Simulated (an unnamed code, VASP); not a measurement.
**One calculation of VN, two programs**

File INCAR:

```
SYSTEM = VN
PREC     = Accurate       ! precision mode
ENCUT    = 520            ! plane-wave cutoff, eV
EDIFF    = 1E-8           ! SCF threshold, eV
ISMEAR   = -1             ! smearing method
SIGMA    = 0.08           ! smearing width, eV
LREAL    = .FALSE.        ! projectors in reciprocal space
LASPH    = .TRUE.         ! aspherical terms in the spheres
NELM     = 200            ! most SCF steps
ALGO     = Normal         ! electronic algorithm
ISIF     = 2              ! what is computed and relaxed
LWAVE    = .FALSE.        ! write WAVECAR
LCHARG   = .FALSE.        ! write CHGCAR
ISPIN    = 2              ! spin polarisation
MAGMOM   = 1.5 0          ! initial moments
LORBIT   = 11             ! projections on sites
LMAXMIX  = 4              ! l up to which the mixer works
GGA      = PS             ! functional
LEFG     = .TRUE.       
NBANDS   = 20             ! bands
GGA_COMPAT= .FALSE.
```

KPOINTS

```
Automatic mesh
0
G
  14 14 14
  0 0 0
```

File POSCAR:

```
VN
1.0
    0.0000000000      2.0640000000      2.1052800000
    2.0640000000      0.0000000000      2.1052800000
    2.0640000000      2.0640000000      0.0000000000
V N
1 1
Direct
    0.0000000000      0.0000000000      0.0000000000
    0.5000000000      0.5000000000      0.5000000000
```

Input for the unnamed code:

```yaml
crystal:
  lattice:
    - [0.0, 2.064, 2.10528]
    - [2.064, 0.0, 2.10528]
    - [2.064, 2.064, 0.0]
  atoms:
    - { symbol: V, position: [0.0, 0.0, 0.0], spin: 1.5 }
    - { symbol: "N", position: [0.5, 0.5, 0.5] }
magnetization:
  spin_polarized: true
kpoints:
  mp_grid: { grid: [14, 14, 14] }
scf:
  occupations: { method: fermi_dirac, width: 0.08 }
hamiltonian:
  xc: pbesol
  pseudopotentials: { kind: all_electron, datasets: crystal }
output:
  forces: true
  stress: true
  eigenvalues: true
  efg: { contact_densities: true }
```

Change from the starting cell: zz strain of +2 %, crystal datasets.

Alike in both runs: task electric field gradients; functional PBEsol; k mesh 14 × 14 × 14; occupations fermi-dirac, width 0.08 eV; collinear spin.

```csv
,VASP,unnamed code
version,VASP 6.6.1,unnamed code
potentials or method,"VASP PAW PBE potentials, release 64 (V_sv, N), cutoff 520 eV","all-electron PAW with datasets made for the crystal, scalar-relativistic"
```

```csv
,VASP,unnamed code,unnamed code less VASP
pressure (GPa),-17.0,-17.7,-0.70
"traceless stress, the component that is largest in VASP (GPa)",-4.56,-4.52,+0.036
net moment per atom (μB),0.00,0.00,0.000
size of Vzz on the site where it differs most (V/Å²),15.0,14.5,-0.52
```

VASP's potentials were made for PBE, not for PBEsol. The unnamed code ran all-electron here, and VASP with PAW potentials. The unnamed code's warnings: seeded moment not kept.

Run times:

- unnamed code: 38 s of wall time on 1 thread of an Intel Xeon Platinum 8488C (Sapphire Rapids), started by `dft run input.yaml --threads 1 --pin off --max-ram 3072MiB --backend cpu --events-out ev --progress --plain --runs-dir out`.

Each run was timed once on a host shared with other jobs, which can slow it. A run may also have computed things that aren't shown. The unnamed code was a development build. These times show the scale of the cost.
